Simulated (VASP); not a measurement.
A run of VASP 6.6.1 is set up as follows.

INCAR

```
SYSTEM = BAs
ALGO = Normal
EDIFF = 1E-6
ENCUT = 500
GGA = PE
GGA_COMPAT = .FALSE.
ISIF = 2
ISMEAR = 0
LASPH = .TRUE.
LCHARG = .FALSE.
LREAL = .FALSE.
LWAVE = .FALSE.
NBANDS = 11
NELM = 120
PREC = Accurate
SIGMA = 0.02
```

File KPOINTS:

```
k-points
0
G
  14 14 14
  0 0 0
```

Contents of POSCAR:

```
BAs
1.0
    0.0000000000      2.3301463435      2.3301463435
    2.3301463435      0.0000000000      2.3301463435
    2.3301463435      2.3301463435      0.0000000000
B As
1 1
Direct
    0.0000000000      0.0000000000      0.0000000000
    0.2500000000      0.2500000000      0.2500000000
```

Potentials or basis: VASP PAW PBE potentials, release 64 (B, As).

The run is started by

```bash
$ cat potpaw_PBE.64/B/POTCAR potpaw_PBE.64/As/POTCAR > POTCAR
$ mpirun -np 1 vasp_std > vasp.out
```

What does it give for the pressure?

16.0 GPa.

Estimate the band gap on the k mesh.

1.11 eV (least direct gap 3.37 eV).

Caveat: the cell stands under pressure. A k mesh can miss the band edges.

The PBE single point behind this (2 atoms in its input) took 8.9 s of wall time on one MPI rank of Intel Xeon 8481C. The host was shared with other jobs.
